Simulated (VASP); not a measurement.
# Sb (R-3m) in VASP: a series of runs

Aim: see how the results for Sb move with the level of theory and the settings. Levels: PBEsol, BHLYP. Tasks: relaxation of cell and atoms, single point.

Everything below comes from runs of VASP 6.6.1. Logs are shortened: lines on timing, memory, paths and dates and some standing lists are left out, and cuts for length are marked.

**1. The cell of the first run**

Symmetry: R-3m, No. 166, trigonal system. Conventional cell: a = 4.308 Å, b = 4.308 Å, c = 11.274 Å, α = 90.00°, β = 90.00°, γ = 120.00°. Within 3.8 Å of Sb (site symmetry 3m) lie 6 Sb at 2.91 to 3.35 Å.

**2. Relaxation of cell and atoms, PBEsol, target pressure 5 GPa, at which the enthalpy is minimised**

Contents of INCAR:

```
SYSTEM = Sb
  ALGO = Normal
  EDIFF = 1E-7
  EDIFFG = -0.005
  ENCUT = 600
  GGA = PS
  IBRION = 2
  ISIF = 3
  ISMEAR = -1
  LASPH = .True.
  LCHARG = .False.
  LREAL = .False.
  LWAVE = .False.
  NELM = 60
  NSW = 80
  PREC = Accurate
  PSTRESS = 50.0
  SIGMA = 0.05
```

Contents of KPOINTS:

```
k-points
0
Gamma
  8 8 8
  0 0 0
```

Contents of POSCAR:

```
Sb
1.0
    2.1542000000      1.2437279499      3.7580000000
   -2.1542000000      1.2437279499      3.7580000000
    0.0000000000     -2.4874558998      3.7580000000
Sb
2
Direct
    0.7665100000      0.7665100000      0.7665100000
    0.2334900000      0.2334900000      0.2334900000
```

Potentials or basis: VASP PAW PBE potentials, release 64 (Sb).

Started as:

```bash
$ cat potpaw_PBE.64/Sb/POTCAR > POTCAR
$ mpirun -np 1 vasp_std > vasp.out
```

OUTCAR:

```text
SYSTEM = Sb
   EDIFF = 1E-7
   EDIFFG = -0.005
   ENCUT = 600
   GGA = PS
   IBRION = 2
   ISIF = 3
   ISMEAR = -1
   LASPH = .True.
   LREAL = .False.
   NELM = 60
   NSW = 80
   PREC = Accurate
   PSTRESS = 50.0

 ion  position               nearest neighbor table
   1  0.767  0.767  0.767-   2 2.91   2 2.91   2 2.91   2 3.35   2 3.35   2 3.35
   2  0.233  0.233  0.233-   1 2.91   1 2.91   1 2.91   1 3.35   1 3.35   1 3.35

  LATTYP: Found a trigonal (rhomboedric) cell.
 ALAT       =     4.5066618304
 COS(alpha) =     0.5430253624

  Lattice vectors:

 A1 = (   2.1542000000,   1.2437279499,   3.7580000000)
 A2 = (  -2.1542000000,   1.2437279499,   3.7580000000)
 A3 = (   0.0000000000,  -2.4874558998,   3.7580000000)

Analysis of symmetry for initial positions (statically):
=====================================================================
 Subroutine PRICEL returns:
 Original cell was already a primitive cell.

 Routine SETGRP: Setting up the symmetry group for a
 trigonal (rhombohedral) supercell.

 Subroutine GETGRP returns: Found 12 space group operations
 (whereof 12 operations were pure point group operations)
 out of a pool of 12 trial point group operations.

The static configuration has the point symmetry D_3d.

Analysis of symmetry for dynamics (positions and initial velocities):
=====================================================================
 Subroutine PRICEL returns:
 Original cell was already a primitive cell.

 Routine SETGRP: Setting up the symmetry group for a
 trigonal (rhombohedral) supercell.

 Subroutine GETGRP returns: Found 12 space group operations
 (whereof 12 operations were pure point group operations)
 out of a pool of 12 trial point group operations.

The dynamic configuration has the point symmetry D_3d.

 Subroutine INISYM returns: Found 12 space group operations
 (whereof 12 operations are pure point group operations),
 and found     1 'primitive' translations

----------------------------------------------------------------------------------------

                                     Primitive cell

  volume of cell :      60.4115

  direct lattice vectors                    reciprocal lattice vectors
     2.154200000  1.243727950  3.758000000     0.232104726  0.134005726  0.088699663
    -2.154200000  1.243727950  3.758000000    -0.232104726  0.134005726  0.088699663
     0.000000000 -2.487455900  3.758000000     0.000000000 -0.268011452  0.088699663

  length of vectors
     4.506661830  4.506661830  4.506661830     0.282307932  0.282307932  0.282307932

  position of ions in fractional coordinates (direct lattice)
     0.766510000  0.766510000  0.766510000
     0.233490000  0.233490000  0.233490000

  ion indices of the primitive-cell ions
   primitive index   ion index
                 1           1
                 2           2

----------------------------------------------------------------------------------------

 KPOINTS: k-points

Automatic generation of k-mesh.
 Grid dimensions read from file:
 generate k-points for:    8    8    8

 Generating k-lattice:

  Cartesian coordinates                     Fractional coordinates (reciprocal lattice)
     0.029013091  0.016750716  0.011087458     0.125000000  0.000000000  0.000000000
    -0.029013091  0.016750716  0.011087458     0.000000000  0.125000000  0.000000000
     0.000000000 -0.033501431  0.011087458     0.000000000  0.000000000  0.125000000

  Length of vectors
     0.035288491  0.035288491  0.035288491

  Shift w.r.t. Gamma in fractional coordinates (k-lattice)
     0.000000000  0.000000000  0.000000000

 Subroutine IBZKPT returns following result:
 ===========================================

 Found     65 irreducible k-points:

 Following reciprocal coordinates:
            Coordinates               Weight
  0.000000  0.000000  0.000000      1.000000
  0.125000 -0.000000  0.000000      6.000000
  0.250000 -0.000000  0.000000      6.000000
  0.375000 -0.000000 -0.000000      6.000000
  0.500000 -0.000000  0.000000      3.000000
  0.125000  0.125000  0.000000      6.000000
[... 16 lines left out ...]
  0.250000  0.125000  0.125000      6.000000
  0.375000  0.125000  0.125000      6.000000
 [... further k-points ...]
   k-points           NKPTS =     65   k-points in BZ     NKDIM =     65   number of bands    NBANDS=      9
   number of dos      NEDOS =    301   number of ions     NIONS =      2
   total plane-waves  NPLWV =  46656
   dimension x,y,z NGX =    36 NGY =   36 NGZ =   36
   dimension x,y,z NGXF=    72 NGYF=   72 NGZF=   72
   ions per type =               2
   NGX,Y,Z   is equivalent  to a cutoff of  13.28, 13.28, 13.28 a.u.
   NGXF,Y,Z  is equivalent  to a cutoff of  26.56, 26.56, 26.56 a.u.
 SYSTEM =  Sb
   PREC   = accura    normal or accurate (medium, high low for compatibility)
   ISTART =      0    job   : 0-new  1-cont  2-samecut
   ICHARG =      2    charge: 1-file 2-atom 10-const
   ISPIN  =      1    spin polarized calculation?
   LNONCOLLINEAR =      F non collinear calculations
   LSORBIT =      F    spin-orbit coupling
   LASPH  =      T    aspherical Exc in radial PAW
   ENCUT  =  600.0 eV  44.10 Ry    6.64 a.u.   9.00  9.00  9.00*2*pi/ulx,y,z
   NELM   =     60;   NELMIN=  2; NELMDL= -5     # of ELM steps
   EDIFF  = 0.1E-06   stopping-criterion for ELM
   LREAL  =      F    real-space projection
   EDIFFG = -.5E-02   stopping-criterion for IOM
   NSW    =     80    number of steps for IOM
   IBRION =      2    ionic relax: 0-MD 1-quasi-New 2-CG
   NFREE  =      1    steps in history (QN), initial steepest desc. (CG)
   ISIF   =      3    stress and relaxation
   ISYM   =      2    0-nonsym 1-usesym 2-fastsym
   POTIM  = 0.5000    time-step for ionic-motion
   TEBEG  =    0.0;   TEEND  =   0.0 temperature during run
   PSTRESS=   50.0 pullay stress
   NELECT =      10.0000    total number of electrons
   NUPDOWN=      -1.0000    fix difference up-down
   EMIN   =  10.00;   EMAX   =-10.00  energy-range for DOS
   EFERMI =   0.00;   METHOD = LEGACY
   ISMEAR =    -1;   SIGMA  =   0.05  broadening in eV -4-tet -1-fermi 0-gaus
   EFERMI_NEDOS =   21; number of points for ismear=-14 and -15
   IALGO  =     38    algorithm
   IMIX   =      4    mixing-type and parameters
     AMIX     =   0.40;   BMIX     =  1.00
     AMIX_MAG =   1.60;   BMIX_MAG =  1.00
  volume/ion in A,a.u.               =      30.21       203.84
  Fermi-wavevector in a.u.,A,eV,Ry     =   0.898880  1.698637 10.993305  0.807985
  Thomas-Fermi vector in A             =   2.021644
   LORBIT       =      0    0 simple, 1 ext, 2 COOP (PROOUT), +10 PAW based schemes
   GGA     = PS    functional components
   LHFCALC =     F    Hartree Fock is set to
   AEXX    =    0.0000 exact exchange contribution
   IVDW    =     0    specifies the selected vdW correction
   LEPSILON=     F    determine dielectric tensor
   LRPA    =     F    only Hartree local field effects (RPA)
 conjugate gradient relaxation of ions
 non-spin polarized calculation
  energy-cutoff  :      600.00
  volume of cell :       60.41
 maximum number of plane-waves:      2032
   NGX = 17   NGY = 17   NGZ = 17

--------------------------------------- Ionic step        1  -------------------------------------------

 number of electron      10.0000000 magnetization

 Free energy of the ion-electron system (eV)
  ---------------------------------------------------
  ext. energy  EPLUGINS =         0.00000000
  ---------------------------------------------------
  free energy    TOTEN  =        -9.11915563 eV

  energy without entropy =       -9.11641927  energy(sigma->0) =       -9.11778745

------------------------ aborting loop because EDIFF is reached ----------------------------------------

  FORCE on cell =-STRESS in cart. coord.  units (eV):
  Direction    XX          YY          ZZ          XY          YZ          ZX
  --------------------------------------------------------------------------------------
  -------------------------------------------------------------------------------------
  Total        0.1537368      0.1537368     -0.0837398      0.0000000     -0.0000000     -0.0000000
  in kB        4.0772652      4.0772652     -2.2208683      0.0000000     -0.0000000     -0.0000000
  external PRESSURE =     -48.0221127 kB  Pullay stress =      50.0000000 kB
[... 61 lines left out ...]
  enthalpy is  TOTEN    =        -7.2531878706 eV   P V=        1.6488747542

--------------------------------------- Ionic step        3  -------------------------------------------

 number of electron      10.0000000 magnetization

 E-fermi :   8.1724     XC(G=0):  -9.9800

 val. band max:        8.1699104920   @ k =   0.3750   0.2500   0.2500
 cond. band min:       8.2541743731   @ k =   0.5000  -0.0000   0.0000
 fundamental gap:      0.0842638811
 Fermi energy:         8.1724038375

 k-point     1 :       0.0000    0.0000    0.0000
  band No.  band energies     occupation
      1      -5.2434      2.00000
      2       3.6961      2.00000
      3       5.8530      2.00000
      4       6.1533      2.00000
      5       6.1533      2.00000
      6      10.2089      0.00000
      7      10.9125      0.00000
      8      10.9125      0.00000
      9      13.0771      0.00000
[... 305 lines left out ...]
  FREE ENERGIE OF THE ION-ELECTRON SYSTEM (eV)
  ---------------------------------------------------
  free  energy   TOTEN  =        -9.0554915317 eV

  energy  without entropy=       -9.0526361826  energy(sigma->0) =       -9.05406386

  enthalpy is  TOTEN    =        -7.3038845628 eV   P V=        1.7516069688

[... ionic steps 4 to 7 ...]

--------------------------------------- Ionic step        8  -------------------------------------------

 number of electron      10.0000000 magnetization

------------------------ aborting loop because EDIFF is reached ----------------------------------------

  FORCE on cell =-STRESS in cart. coord.  units (eV):
  Direction    XX          YY          ZZ          XY          YZ          ZX
  --------------------------------------------------------------------------------------
  -------------------------------------------------------------------------------------
  Total        1.7297734      1.7297734      1.6325415     -0.0000000      0.0000000      0.0000000
  in kB       50.6582707     50.6582707     47.8107300     -0.0000000      0.0000000      0.0000000
  external PRESSURE =      -0.2909095 kB  Pullay stress =      50.0000000 kB
[... 61 lines left out ...]
  enthalpy is  TOTEN    =        -7.3460858466 eV   P V=        1.7071107763

--------------------------------------- Ionic step       10  -------------------------------------------

 number of electron      10.0000000 magnetization

 Free energy of the ion-electron system (eV)
  ---------------------------------------------------
  ext. energy  EPLUGINS =         0.00000000
  ---------------------------------------------------
  free energy    TOTEN  =        -9.05301275 eV

  energy without entropy =       -9.04886586  energy(sigma->0) =       -9.05093931

 E-fermi :   8.2825     XC(G=0): -10.1116

 val. band max:        8.1880703054   @ k =   0.5000  -0.0000   0.0000
 cond. band min:       8.3096093395   @ k =  -0.3750   0.5000   0.3750
 fundamental gap:      0.1215390341
 Fermi energy:         8.2824696632

 k-point     1 :       0.0000    0.0000    0.0000
  band No.  band energies     occupation
      1      -5.0153      2.00000
      2       4.1673      2.00000
      3       6.2957      2.00000
      4       6.3726      2.00000
      5       6.3726      2.00000
      6      11.1839      0.00000
      7      11.4864      0.00000
      8      11.4864      0.00000
      9      13.0208      0.00000
[... 305 lines left out ...]
  FREE ENERGIE OF THE ION-ELECTRON SYSTEM (eV)
  ---------------------------------------------------
  free  energy   TOTEN  =        -9.0530127498 eV

  energy  without entropy=       -9.0488658612  energy(sigma->0) =       -9.05093931

  enthalpy is  TOTEN    =        -7.3461694067 eV   P V=        1.7068433431

 reached required accuracy - stopping structural energy minimisation
```

It took 2.6 min on 1 thread of AMD EPYC 9R45 (Zen 5), shared host; peak memory 0.2 GiB.

Results:

| Property | Result |
| --- | --- |
| Free energy | -9.0530 eV |
| Relaxed volume | 27.35 Å³/atom |
| Relaxed cell | a = 4.287 Å, b = 4.287 Å, c = 4.287 Å, α = 59.19°, β = 59.19°, γ = 59.19° |
| Space group after relaxing (to 0.1 Å) | R-3m (No. 166) |
| Energy change on relaxing (the run minimises the enthalpy) | +33.1 meV/atom |
| Ionic steps | 10 |
| Pressure after relaxing | 5.0 GPa |
| Largest force after relaxing | 0.003 eV/Å |
| Band gap on the k mesh | zero (bands 5 and 6 overlap by 0.46 eV) |

Forces in eV/Å, atoms in the order of the input:
```
Sb   0.000  0.000 -0.003
Sb   0.000  0.000  0.003
```

Step by step:
```
step  energy change (eV)  largest force (eV/Å)  pressure (GPa)  volume (Å³)
   1              0.0000                0.1572            0.20        60.41
   2              0.2171                0.8995           10.65        52.84
   3              0.0637                0.5478            5.17        56.13
   4              0.0593                0.3289            5.23        55.48
   5              0.0865                0.0081            5.86        54.10
   6              0.0821                0.0314            5.76        54.23
   7              0.0448                0.0740            3.75        55.49
   8              0.0659                0.0103            4.97        54.71
   9              0.0660                0.0048            4.98        54.70
  10              0.0661                0.0032            4.99        54.69
```

Final structure:
```
Sb
1.0
     2.11741    1.22249    3.52155
    -2.11741    1.22249    3.52155
     0.00000   -2.44497    3.52155
Sb
2
Cartesian
  0.0000 0.0000 8.0230
  0.0000 0.0000 2.5417
```

Levels at points of the mesh, in eV from the Fermi level:
```tsv
k point	band 1	band 2	band 3	band 4	band 5	band 6	band 7	band 8	band 9
(0.00, 0.00, 0.00)	-13.30	-4.12	-1.99	-1.91	-1.91	2.90	3.20	3.20	4.74
(0.50, 0.00, 0.00)	-10.56	-10.14	-1.51	-1.33	-0.44	-0.09	0.03	0.33	8.45
(0.50, 0.50, 0.00)	-10.55	-7.72	-6.17	-4.09	-4.06	1.51	5.66	5.84	8.08
(0.50, 0.50, 0.50)	-11.02	-9.74	-1.17	-1.17	-0.35	-0.35	-0.18	0.81	8.04
```

Caveat: the cell is relaxed towards a set pressure, so the run minimises the enthalpy, not the energy; the PAW data sets were made with another functional, which shifts forces and pressure a little; spin-orbit coupling is left out, which moves the levels of the heavy elements.

**3. Relaxation of cell and atoms, PBEsol, target pressure 10 GPa, at which the enthalpy is minimised**

Contents of INCAR:

```
  PREC = Accurate
  ENCUT = 600
  EDIFF = 1E-6
  ISMEAR = -1
  SIGMA = 0.05
  LREAL = False
  LASPH = True
  NELM = 100
  ALGO = Normal
  ISIF = 3
  LWAVE = False
  LCHARG = False
  GGA = PS
  IBRION = 2
  NSW = 80
  EDIFFG = -0.005
  PSTRESS = 100.0
```

Contents of KPOINTS:

```
regular mesh
0
Gamma
  8 8 8
```

POSCAR is that of step 2.

Potentials or basis: VASP PAW PBE potentials, release 64 (Sb).

Started as:

```bash
$ cat potpaw_PBE.64/Sb/POTCAR > POTCAR
$ mpirun -np 1 vasp_std > vasp.out
```

Wall time 4.2 min (1 thread of AMD EPYC 9R45 (Zen 5), shared host); peak memory 0.2 GiB.

It converged, with:

```
Free energy                                                : -8.8747 eV
Relaxed volume                                             : 25.42 Å³/atom
Relaxed cell                                               : a = 4.078 Å, b = 4.078 Å, c = 4.078 Å, α = 62.70°, β = 62.70°, γ = 62.70°
Space group after relaxing (to 0.1 Å)                      : R-3m (No. 166)
Energy change on relaxing (the run minimises the enthalpy) : +122.2 meV/atom
Ionic steps                                                : 26
Pressure after relaxing                                    : 10.0 GPa
Largest force after relaxing                               : 0.004 eV/Å
Band gap on the k mesh                                     : zero (bands 5 and 6 overlap by 1.40 eV)
```

Forces on the atoms (eV/Å):
```
Sb   0.000  0.000  0.004
Sb   0.000  0.000 -0.004
```

The path:
```
step  energy change (eV)  largest force (eV/Å)  pressure (GPa)  volume (Å³)
   1              0.0000                0.1571            0.20        60.41
   2              1.0971                2.1243           30.90        45.66
   3              0.1897                0.8901            9.72        53.42
   4              0.2025                0.9162           10.12        53.21
   5              0.2001                0.5090           10.38        52.26
   6              0.2383                0.1897           11.13        51.17
   7              0.2586                0.1435           11.45        50.80
   8              0.2818                0.1129           11.87        50.41
   9              0.1360                0.0601            6.70        52.93
  10              0.2194                0.0365            9.87        51.32
  11              0.2205                0.0380            9.89        51.30
  12              0.2223                0.0325            9.93        51.26
  13              0.2283                0.0201            9.99        51.15
  14              0.2425                0.0155           10.16        50.91
  15              0.2748                0.0433           10.93        50.39
  16              0.2480                0.0291           10.27        50.81
  17              0.2600                0.0062           10.55        50.60
  18              0.2557                0.0007           10.40        50.67
  19              0.2468                0.0114           10.07        50.81
  20              0.2466                0.0117           10.07        50.81
  21              0.2461                0.0105           10.06        50.82
  22              0.2448                0.0068           10.01        50.84
  23              0.2441                0.0050           10.00        50.85
  24              0.2440                0.0047           10.00        50.85
  25              0.2441                0.0045            9.99        50.85
  26              0.2445                0.0036           10.00        50.84
```

Final structure:
```xyz
2
Lattice="2.1217 1.2250 3.2605 -2.1217 1.2250 3.2605 0.0000 -2.4499 3.2605" Properties=species:S:1:pos:R:3 pbc="T T T"
Sb    0.0000    0.0000    7.3350
Sb    0.0000    0.0000    2.4466
```

Levels at points of the mesh, in eV from the Fermi level:
```
           k point  band 3  band 4  band 5  band 6  band 7  band 8
(0.00, 0.00, 0.00)   -2.19   -2.19   -1.41    3.51    3.78    3.78
(0.50, 0.00, 0.00)   -0.83   -0.81   -0.59   -0.58    0.68    0.69
(0.50, 0.50, 0.00)   -6.77   -4.56   -4.00    1.53    6.10    6.29
(0.50, 0.50, 0.50)   -1.11   -1.11   -1.10   -1.10   -0.04   -0.02
```

Caveat: the cell is relaxed towards a set pressure, so the run minimises the enthalpy, not the energy; the volume moved by over 15 % at a fixed basis, so the end points are rough; the PAW data sets were made with another functional, which shifts forces and pressure a little; spin-orbit coupling is left out, which moves the levels of the heavy elements.

(Continued in part 2 of 2.)

The gap in the log of VASP goes by the Fermi energy; the results here count the filled bands.